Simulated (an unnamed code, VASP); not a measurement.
Two plane-wave programs on Ag

```xyz
1
Lattice="0.0000 1.9997 1.9997 1.9997 0.0000 1.9997 1.9997 1.9997 0.0000" Properties=species:S:1:pos:R:3 pbc="T T T"
Ag    0.0000    0.0000    0.0000
```

Alike in both runs: task single point; functional LDA; k mesh 13 × 13 × 13; occupations fermi-dirac, width 0.1 eV; no spin polarisation.

|  | VASP | unnamed code |
| --- | --- | --- |
| version | VASP 6.6.1 | unnamed code |
| potentials or method | VASP PAW LDA potentials, release 64 (Ag), cutoff 520 eV | plane waves (420 eV) with PAW, scalar-relativistic |
| valence electrons in the cell | 11 | 19 |

VASP gave:

| Property | Result |
| --- | --- |
| pressure (GPa) | 0.2 |

Problem. Estimate the unnamed code's values.

Solution. Pressure (GPa): 0.0.

LDA's correlation is that of Perdew and Zunger in VASP and of Perdew and Wang (1992) in the unnamed code. VASP's potentials hold 11 valence electrons a cell and the unnamed code's 19, so a difference there can come from the potentials and not from the codes.

Time and hardware:

- unnamed code: 0.62 s of wall time on 2 threads of an Intel Xeon 6975P-C (Granite Rapids), started by `dft run input.yaml --threads 2 --pin off --max-ram 5120MiB --backend cpu --events-out ev --progress --plain --runs-dir out`.

Each time is that of a single run on a shared host, so it is rough. A run may also have computed things that aren't shown. The unnamed code was a development build. These times show the scale of the cost.
